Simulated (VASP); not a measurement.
The system is Co.

```xyz
2
Lattice="2.5054 0.0000 0.0000 -1.2527 2.1697 0.0000 0.0000 0.0000 4.0893" Properties=species:S:1:pos:R:3 pbc="T T T"
Co    0.0000    1.4465    1.0223
Co    1.2527    0.7232    3.0670
```

Base run:

| Item | Value |
| --- | --- |
| Program | VASP 6.6.1 |
| Functional | r2SCAN |
| Potentials or basis | VASP PAW PBE potentials, release 64 (Co) |
| Cutoff | 520 eV |
| k mesh | 21 × 21 × 11 |
| Occupations | fermi-dirac, width 0.05 eV |
| Spin | collinear spin, ferromagnetic start |
| Starting moments | [2.0, 2.0] μB |

Its results: pressure -9.7 GPa; net moment 3.50 μB per cell; site moments Co +1.82 μB.

**Question.** The run is repeated on the same cell with these changes: functional from r2SCAN to PBEsol. What comes out?

**Answer.** Pressure -14.9 GPa; net moment 3.24 μB per cell; site moments Co +1.64 μB.

Caveats: the cell stands under tension; the PAW data sets were made with another functional, which shifts forces and pressure a little.

Cost: of two timed runs behind this (inputs of 2 atoms), the shorter needed 4.2 min of wall time and the longer 21 min, on one MPI rank of Intel Xeon Platinum 8259CL (Skylake/Cascade Lake) or Intel Xeon Platinum 8488C (Sapphire Rapids). The hosts were shared, so the times are rough.
